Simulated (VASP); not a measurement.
# TaN (P6_3mc) in VASP: single point with PBE

Aim: the single point of TaN with PBE.

All numbers are computed with VASP 6.6.1; they aren't measurements. Logs are shortened: lines on timing, memory, paths and dates and some standing lists are left out, and cuts for length are marked.

## Step 1: The cell of the first run

Symmetry: P6_3mc, No. 186, hexagonal system. The conventional cell has a = 2.767 Å, b = 2.767 Å, c = 6.000 Å, α = 90.00°, β = 90.00°, γ = 120.00°. Ta (site symmetry 3m) has 4 N at 1.85 to 1.97 Å within 2.4 Å. Within 2.4 Å of N (site symmetry 3m) lie 4 Ta at 1.85 to 1.97 Å.

## Step 2: Single point, PBE, collinear spin

Input file INCAR:

```
SYSTEM = TaN
ALGO = Normal ; EDIFF = 1E-6
ENCUT = 700 ; GGA = PE
GGA_COMPAT = .False. ; ISIF = 2
ISMEAR = 0 ; ISPIN = 2
LASPH = .True. ; LCHARG = .False.
LMAXMIX = 4 ; LORBIT = 11
LREAL = .False. ; LWAVE = .False.
MAGMOM = 0.05 0.05 0 0 ; NBANDS = 30
NELM = 200 ; PREC = Accurate
SIGMA = 0.05
```

Input file KPOINTS:

```
k-points
0
Gamma
  12 12 8
  0 0 0
```

Input file POSCAR:

```
TaN
1.0
    2.7673888859      0.0000000000      0.0000000000
   -1.3836944430      2.3966290774      0.0000000000
    0.0000000000      0.0000000000      6.0004933302
Ta N
2 2
Direct
    0.3333333333      0.6666666667      0.0387624884
    0.6666666667      0.3333333333      0.5387624884
    0.3333333333      0.6666666667      0.3462375116
    0.6666666667      0.3333333333      0.8462375116
```

Potentials or basis: VASP PAW PBE potentials, release 64 (Ta_sv_GW, N).

On the command line:

```
cat potpaw_PBE.64/Ta_sv_GW/POTCAR potpaw_PBE.64/N/POTCAR > POTCAR
mpirun -np 1 vasp_std > vasp.out
```

OUTCAR:

```text
SYSTEM = TaN
   EDIFF = 1E-6
   ENCUT = 700
   GGA = PE
   ISIF = 2
   ISMEAR = 0
   ISPIN = 2
   LASPH = .True.
   LORBIT = 11
   LREAL = .False.
   NELM = 200
   PREC = Accurate

 ion  position               nearest neighbor table
   1  0.333  0.667  0.039-   3 1.85   4 1.97   4 1.97   4 1.97
   2  0.667  0.333  0.539-   4 1.85   3 1.97   3 1.97   3 1.97
   3  0.333  0.667  0.346-   1 1.85   2 1.97   2 1.97   2 1.97
   4  0.667  0.333  0.846-   2 1.85   1 1.97   1 1.97   1 1.97

  LATTYP: Found a hexagonal cell.
 ALAT       =     2.7673888859
 C/A-ratio  =     2.1682869946

  Lattice vectors:

 A1 = (   2.7673888859,   0.0000000000,   0.0000000000)
 A2 = (  -1.3836944430,   2.3966290774,   0.0000000000)
 A3 = (   0.0000000000,   0.0000000000,   6.0004933302)

Analysis of symmetry for initial positions (statically):
=====================================================================
 Subroutine PRICEL returns:
 Original cell was already a primitive cell.

 Routine SETGRP: Setting up the symmetry group for a
 hexagonal supercell.

 Subroutine GETGRP returns: Found 12 space group operations
 (whereof  6 operations were pure point group operations)
 out of a pool of 24 trial point group operations.

The static configuration has the point symmetry C_3v.
 The point group associated with its full space group is C_6v.

Analysis of symmetry for dynamics (positions and initial velocities):
=====================================================================
 Subroutine PRICEL returns:
 Original cell was already a primitive cell.

 Routine SETGRP: Setting up the symmetry group for a
 hexagonal supercell.

 Subroutine GETGRP returns: Found 12 space group operations
 (whereof  6 operations were pure point group operations)
 out of a pool of 24 trial point group operations.

The dynamic configuration has the point symmetry C_3v.
 The point group associated with its full space group is C_6v.

Analysis of structural, dynamic, and magnetic symmetry:
=====================================================================
 Subroutine PRICEL returns:
 Original cell was already a primitive cell.

 Routine SETGRP: Setting up the symmetry group for a
 hexagonal supercell.

 Subroutine GETGRP returns: Found 12 space group operations
 (whereof  6 operations were pure point group operations)
 out of a pool of 24 trial point group operations.

The overall configuration has the point symmetry C_3v.
 The point group associated with its full space group is C_6v.

 Subroutine INISYM returns: Found 12 space group operations
 (whereof  6 operations are pure point group operations),
 and found     1 'primitive' translations

----------------------------------------------------------------------------------------

                                     Primitive cell

  volume of cell :      39.7977

  direct lattice vectors                    reciprocal lattice vectors
     2.767388886  0.000000000  0.000000000     0.361351455  0.208626360  0.000000000
    -1.383694443  2.396629077  0.000000000     0.000000000  0.417252719  0.000000000
     0.000000000  0.000000000  6.000493330     0.000000000  0.000000000  0.166652964

  length of vectors
     2.767388886  2.767388886  6.000493330     0.417252719  0.417252719  0.166652964

  position of ions in fractional coordinates (direct lattice)
     0.333333333  0.666666667  0.038762488
     0.666666667  0.333333333  0.538762488
     0.333333333  0.666666667  0.346237512
     0.666666667  0.333333333  0.846237512

  ion indices of the primitive-cell ions
   primitive index   ion index
                 1           1
                 2           2
                 3           3
                 4           4

----------------------------------------------------------------------------------------

 KPOINTS: k-points

Automatic generation of k-mesh.
 Grid dimensions read from file:
 generate k-points for:   12   12    8

 Generating k-lattice:

  Cartesian coordinates                     Fractional coordinates (reciprocal lattice)
     0.030112621  0.017385530  0.000000000     0.083333333  0.000000000  0.000000000
     0.000000000  0.034771060  0.000000000     0.000000000  0.083333333  0.000000000
     0.000000000  0.000000000  0.020831621     0.000000000  0.000000000  0.125000000

  Length of vectors
     0.034771060  0.034771060  0.020831621

  Shift w.r.t. Gamma in fractional coordinates (k-lattice)
     0.000000000  0.000000000  0.000000000

 Subroutine IBZKPT returns following result:
 ===========================================

 Found     95 irreducible k-points:

 Following reciprocal coordinates:
            Coordinates               Weight
  0.000000  0.000000  0.000000      1.000000
  0.083333  0.000000  0.000000      6.000000
  0.166667  0.000000  0.000000      6.000000
  0.250000 -0.000000  0.000000      6.000000
  0.333333  0.000000  0.000000      6.000000
  0.416667  0.000000  0.000000      6.000000
[... 16 lines left out ...]
  0.250000 -0.000000  0.125000     12.000000
  0.333333  0.000000  0.125000     12.000000
 [... further k-points ...]
   k-points           NKPTS =     95   k-points in BZ     NKDIM =     95   number of bands    NBANDS=     30
   number of dos      NEDOS =    301   number of ions     NIONS =      4
   total plane-waves  NPLWV =  31104
   dimension x,y,z NGX =    24 NGY =   24 NGZ =   54
   dimension x,y,z NGXF=    48 NGYF=   48 NGZF=  108
   ions per type =               2   2
   NGX,Y,Z   is equivalent  to a cutoff of  14.42, 14.42, 14.96 a.u.
   NGXF,Y,Z  is equivalent  to a cutoff of  28.84, 28.84, 29.92 a.u.
 SYSTEM =  TaN
   PREC   = accura    normal or accurate (medium, high low for compatibility)
   ISTART =      0    job   : 0-new  1-cont  2-samecut
   ICHARG =      2    charge: 1-file 2-atom 10-const
   ISPIN  =      2    spin polarized calculation?
   LNONCOLLINEAR =      F non collinear calculations
   LSORBIT =      F    spin-orbit coupling
   LASPH  =      T    aspherical Exc in radial PAW
   ENCUT  =  700.0 eV  51.45 Ry    7.17 a.u.   5.97  5.97 12.94*2*pi/ulx,y,z
   NELM   =    200;   NELMIN=  2; NELMDL= -5     # of ELM steps
   EDIFF  = 0.1E-05   stopping-criterion for ELM
   LREAL  =      F    real-space projection
   EDIFFG = 0.1E-04   stopping-criterion for IOM
   NSW    =      0    number of steps for IOM
   IBRION =     -1    ionic relax: 0-MD 1-quasi-New 2-CG
   NFREE  =      0    steps in history (QN), initial steepest desc. (CG)
   ISIF   =      2    stress and relaxation
   ISYM   =      2    0-nonsym 1-usesym 2-fastsym
   POTIM  = 0.5000    time-step for ionic-motion
   TEBEG  =    0.0;   TEEND  =   0.0 temperature during run
   PSTRESS=    0.0 pullay stress
   NELECT =      36.0000    total number of electrons
   NUPDOWN=      -1.0000    fix difference up-down
   EMIN   =  10.00;   EMAX   =-10.00  energy-range for DOS
   EFERMI =   0.00;   METHOD = LEGACY
   ISMEAR =     0;   SIGMA  =   0.05  broadening in eV -4-tet -1-fermi 0-gaus
   EFERMI_NEDOS =   21; number of points for ismear=-14 and -15
   IALGO  =     38    algorithm
   IMIX   =      4    mixing-type and parameters
     AMIX     =   0.40;   BMIX     =  1.00
     AMIX_MAG =   1.60;   BMIX_MAG =  1.00
  volume/ion in A,a.u.               =       9.95        67.14
  Fermi-wavevector in a.u.,A,eV,Ry     =   1.583275  2.991956 34.106534  2.506760
  Thomas-Fermi vector in A             =   2.683070
   LORBIT       =     11    0 simple, 1 ext, 2 COOP (PROOUT), +10 PAW based schemes
   GGA     = PE    functional components
   LHFCALC =     F    Hartree Fock is set to
   AEXX    =    0.0000 exact exchange contribution
   IVDW    =     0    specifies the selected vdW correction
   LEPSILON=     F    determine dielectric tensor
   LRPA    =     F    only Hartree local field effects (RPA)
 spin polarized calculation
 Gauss-broadening in eV      SIGMA  =   0.05
  energy-cutoff  :      700.00
  volume of cell :       39.80
 maximum number of plane-waves:      1701
 NGX is ok and might be reduce to    24

 number of electron      36.0000005 magnetization      -0.0000276

 number of electron      36.0000005 magnetization       0.0000086

 Free energy of the ion-electron system (eV)
  ---------------------------------------------------
  ext. energy  EPLUGINS =         0.00000000
  ---------------------------------------------------
  free energy    TOTEN  =       -44.85208016 eV

  energy without entropy =      -44.85154893  energy(sigma->0) =      -44.85181455

 E-fermi :  13.4574     XC(G=0): -13.9823

 val. band max:       13.4171139913   @ k =   0.0833   0.0000   0.2500
 cond. band min:      13.4832153369   @ k =   0.2500   0.2500   0.2500
 fundamental gap:      0.0661013456
 Fermi energy:        13.4574459058

 spin component 1

 k-point     1 :       0.0000    0.0000    0.0000
  band No.  band energies     occupation
      1     -54.4682      1.00000
      2     -54.4456      1.00000
      3     -22.0126      1.00000
      4     -21.3041      1.00000
      5     -20.3675      1.00000
      6     -20.3675      1.00000
[... 22 lines left out ...]
     29      23.2429      0.00000
     30      24.3252      0.00000

 k-point     2 :       0.0833    0.0000    0.0000
  band No.  band energies     occupation
      1     -54.4567      1.00000
      2     -54.4348      1.00000
      3     -21.9802      1.00000
      4     -21.2917      1.00000
      5     -20.5003      1.00000
      6     -20.4619      1.00000
[... 22 lines left out ...]
     29      23.7582      0.00000
     30      25.1444      0.00000

 k-point     3 :       0.1667    0.0000    0.0000
  band No.  band energies     occupation
      1     -54.4250      1.00000
      2     -54.4051      1.00000
      3     -21.8905      1.00000
      4     -21.2611      1.00000
      5     -20.8512      1.00000
      6     -20.8180      1.00000
[... 682 lines left out ...]
     29      25.8275      0.00000
     30      27.4409      0.00000

 k-point    24 :       0.3333    0.0000    0.1250
  band No.  band energies     occupation
      1     -54.3365      1.00000
      2     -54.3245      1.00000
      3     -21.8210      1.00000
      4     -21.7417      1.00000
      5     -21.5076      1.00000
      6     -21.1845      1.00000
[... 22 lines left out ...]
     29      26.6223      0.00000
     30      28.2774      0.00000

 [... further k-points ...]

 spin component 2

 k-point     1 :       0.0000    0.0000    0.0000
  band No.  band energies     occupation
      1     -54.4682      1.00000
      2     -54.4456      1.00000
      3     -22.0126      1.00000
      4     -21.3041      1.00000
      5     -20.3675      1.00000
      6     -20.3675      1.00000
[... 22 lines left out ...]
     29      23.2429      0.00000
     30      24.3252      0.00000

 k-point     2 :       0.0833    0.0000    0.0000
  band No.  band energies     occupation
      1     -54.4567      1.00000
      2     -54.4348      1.00000
      3     -21.9802      1.00000
      4     -21.2917      1.00000
      5     -20.5003      1.00000
      6     -20.4619      1.00000
[... 22 lines left out ...]
     29      23.7582      0.00000
     30      25.1444      0.00000

 k-point     3 :       0.1667    0.0000    0.0000
  band No.  band energies     occupation
      1     -54.4250      1.00000
      2     -54.4051      1.00000
      3     -21.8905      1.00000
      4     -21.2611      1.00000
      5     -20.8512      1.00000
      6     -20.8180      1.00000
[... 682 lines left out ...]
     29      25.8275      0.00000
     30      27.4409      0.00000

 k-point    24 :       0.3333    0.0000    0.1250
  band No.  band energies     occupation
      1     -54.3365      1.00000
      2     -54.3245      1.00000
      3     -21.8210      1.00000
      4     -21.7417      1.00000
      5     -21.5076      1.00000
      6     -21.1845      1.00000
[... 22 lines left out ...]
     29      26.6223      0.00000
     30      28.2774      0.00000

 [... further k-points ...]

------------------------ aborting loop because EDIFF is reached ----------------------------------------

  FORCE on cell =-STRESS in cart. coord.  units (eV):
  Direction    XX          YY          ZZ          XY          YZ          ZX
  --------------------------------------------------------------------------------------
  -------------------------------------------------------------------------------------
  Total       27.4469844     27.4469844     27.8092760     -0.0000000      0.0000000     -0.0000000
  in kB     1104.9617487   1104.9617487   1119.5468975     -0.0000000      0.0000000     -0.0000000
  external PRESSURE =    1109.8234650 kB  Pullay stress =       0.0000000 kB

 VOLUME and BASIS-vectors are now :
 -----------------------------------------------------------------------------
  energy-cutoff  :      700.00
  volume of cell :       39.80
      direct lattice vectors                 reciprocal lattice vectors
     2.767388886  0.000000000  0.000000000     0.361351455  0.208626360  0.000000000
    -1.383694443  2.396629077  0.000000000     0.000000000  0.417252719  0.000000000
     0.000000000  0.000000000  6.000493330     0.000000000  0.000000000  0.166652964

 POSITION                                       TOTAL-FORCE (eV/Angst)
 -----------------------------------------------------------------------------------
     -0.00000      1.59775      0.23259        -0.000000      0.000000     -0.005463
      1.38369      0.79888      3.23284         0.000000     -0.000000     -0.005463
     -0.00000      1.59775      2.07760        -0.000000      0.000000      0.005463
      1.38369      0.79888      5.07784         0.000000     -0.000000      0.005463
 -----------------------------------------------------------------------------------
    total drift:                               -0.000000      0.000000     -0.000463

  FREE ENERGIE OF THE ION-ELECTRON SYSTEM (eV)
  ---------------------------------------------------
  free  energy   TOTEN  =       -44.8520801578 eV

  energy  without entropy=      -44.8515489341  energy(sigma->0) =      -44.85181455

 total charge

# of ion       s       p       d       f       tot
--------------------------------------------------
    1        3.417   6.080   2.822   0.193  12.511
    2        3.417   6.080   2.822   0.193  12.511
    3        1.289   2.654   0.000   0.000   3.943
    4        1.289   2.654   0.000   0.000   3.943
--------------------------------------------------
tot          9.413  17.468   5.643   0.385  32.909

 magnetization (x)

# of ion       s       p       d       f       tot
--------------------------------------------------
    1        0.000   0.000   0.000   0.000   0.000
    2        0.000   0.000   0.000   0.000   0.000
    3       -0.000  -0.000   0.000   0.000  -0.000
    4       -0.000  -0.000   0.000   0.000  -0.000
--------------------------------------------------
tot          0.000  -0.000   0.000   0.000   0.000
```

Wall time 5.7 min (1 thread of Intel Xeon Platinum 8259CL at 2.50GHz (Skylake/Cascade Lake), shared host); peak memory 0.4 GiB.

Results:

```
Free energy                                           : -44.8521 eV
Pressure                                              : 111.0 GPa
Largest force                                         : 0.005 eV/Å
Band gap on the k mesh                                : 0.07 eV (least direct gap 0.21 eV)
Net moment                                            : 0.00 μB per cell
Valence electrons inside the program's atomic spheres : Ta 12.51; N 3.94
```

Forces on the atoms (eV/Å):
```
Ta   0.000  0.000 -0.005
Ta   0.000  0.000 -0.005
N    0.000  0.000  0.005
N    0.000  0.000  0.005
```

Levels at points of the mesh, in eV from the valence-band top:
Spin up:
```
           k point  band 14  band 15  band 16  band 17  band 18  band 19  band 20  band 21  band 22  band 23
(0.00, 0.00, 0.00)    -5.23    -4.20    -4.20    -1.65    -0.49     0.66     0.66     3.01     3.01     3.77
(0.50, 0.00, 0.00)    -5.92    -4.79    -3.52    -3.33    -0.07     1.68     3.46     3.82     6.40     6.44
(0.00, 0.00, 0.50)    -4.77    -4.77    -4.77    -0.34    -0.34     1.51     1.51     1.51     1.51     6.18
(0.50, 0.00, 0.50)    -6.36    -4.85    -4.85    -1.69    -1.69     2.59     2.59     5.89     5.89     7.49
```
Spin down:
| k point | band 16 | band 17 | band 18 | band 19 | band 20 | band 21 |
| --- | --- | --- | --- | --- | --- | --- |
| (0.00, 0.00, 0.00) | -4.20 | -1.65 | -0.49 | 0.66 | 0.66 | 3.01 |
| (0.50, 0.00, 0.00) | -3.52 | -3.33 | -0.07 | 1.68 | 3.46 | 3.82 |
| (0.00, 0.00, 0.50) | -4.77 | -0.34 | -0.34 | 1.51 | 1.51 | 1.51 |
| (0.50, 0.00, 0.50) | -4.85 | -1.69 | -1.69 | 2.59 | 2.59 | 5.89 |

Caveat: the cell stands under pressure; spin-orbit coupling is left out, which moves the levels of the heavy elements.
